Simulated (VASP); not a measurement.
Here is a VASP 6.6.1 calculation.

File INCAR:

```
PREC     = Accurate       # precision mode
ENCUT    = 520            # plane-wave cutoff, eV
EDIFF    = 1E-6           # SCF threshold, eV
ISMEAR   = 0              # smearing method
SIGMA    = 0.05           # smearing width, eV
LREAL    = Auto         
LASPH    = True           # aspherical terms in the spheres
NELM     = 60             # most SCF steps
ALGO     = Normal         # electronic algorithm
ISIF     = 2              # what is computed and relaxed
LWAVE    = False          # write WAVECAR
LCHARG   = False          # write CHGCAR
LDIPOL   = True         
IDIPOL   = 3            
DIPOL    = 0.5 0.5 0.496
GGA      = PE             # functional
IVDW     = 12             # dispersion correction
NBANDS   = 138            # bands
```

KPOINTS

```
Automatic mesh
0
Gamma
  2 2 1
```

POSCAR

```
PbS
1.0
    8.3923151141      0.0000000000      0.0000000000
    0.0000000000      8.3923151141      0.0000000000
    0.0000000000      0.0000000000     21.9342629270
Pb S
12 12
Direct
    0.2500000000      0.2500000000      0.3647261833
    0.2500000000      0.7500000000      0.3647261833
    0.7500000000      0.2500000000      0.3647261833
    0.7500000000      0.7500000000      0.3647261833
    0.5000000000      0.5000000000      0.4960521793
    0.5000000000      0.0000000000      0.4960521793
    0.0000000000      0.5000000000      0.4960521793
    0.0000000000      0.0000000000      0.4960521793
    0.7500000000      0.7500000000      0.6264041453
    0.7500000000      0.2500000000      0.6264041453
    0.2500000000      0.7500000000      0.6264041453
    0.2500000000      0.2500000000      0.6264041453
    0.5000000000      0.5000000000      0.3647261833
    0.5000000000      0.0000000000      0.3647261833
    0.0000000000      0.5000000000      0.3647261833
    0.0000000000      0.0000000000      0.3647261833
    0.7500000000      0.7500000000      0.4958837571
    0.7500000000      0.2500000000      0.4958837571
    0.2500000000      0.7500000000      0.4958837571
    0.2500000000      0.2500000000      0.4958837571
    0.0000000000      0.0000000000      0.6271818161
    0.0000000000      0.5000000000      0.6271818161
    0.5000000000      0.0000000000      0.6271818161
    0.5000000000      0.5000000000      0.6271818161
```

Potentials or basis: VASP PAW PBE potentials, release 64 (Pb_d, S).

The run is started by

```console
$ cat potpaw_PBE.64/Pb_d/POTCAR potpaw_PBE.64/S/POTCAR > POTCAR
$ mpirun -np 1 vasp_std > vasp.out
```

Question: Estimate the dispersion energy per atom.

Answer: -0.265 eV.

Question: Estimate the largest force.

Answer: 0.036 eV/Å.

Forces in eV/Å, atoms in the order of the input:
```
Pb   0.000  0.000  0.036
Pb   0.000  0.000  0.036
Pb   0.000  0.000  0.036
Pb   0.000  0.000  0.036
Pb   0.000  0.000 -0.005
Pb   0.000  0.000 -0.005
Pb   0.000  0.000 -0.005
Pb   0.000  0.000 -0.005
Pb   0.000  0.000  0.001
Pb   0.000  0.000  0.001
Pb   0.000  0.000  0.001
Pb   0.000  0.000  0.001
S    0.000  0.000 -0.013
S    0.000  0.000 -0.013
S    0.000  0.000 -0.013
S    0.000  0.000 -0.013
S    0.000  0.000 -0.023
S    0.000  0.000 -0.023
S    0.000  0.000 -0.023
S    0.000  0.000 -0.023
S    0.000  0.000  0.004
S    0.000  0.000  0.004
S    0.000  0.000  0.004
S    0.000  0.000  0.004
```

Run time: the PBE+D3(BJ) single point behind this (24 atoms in its input) took 35 min (wall time) on one MPI rank of virtual AMD Turin. The host was shared, so the time is rough.
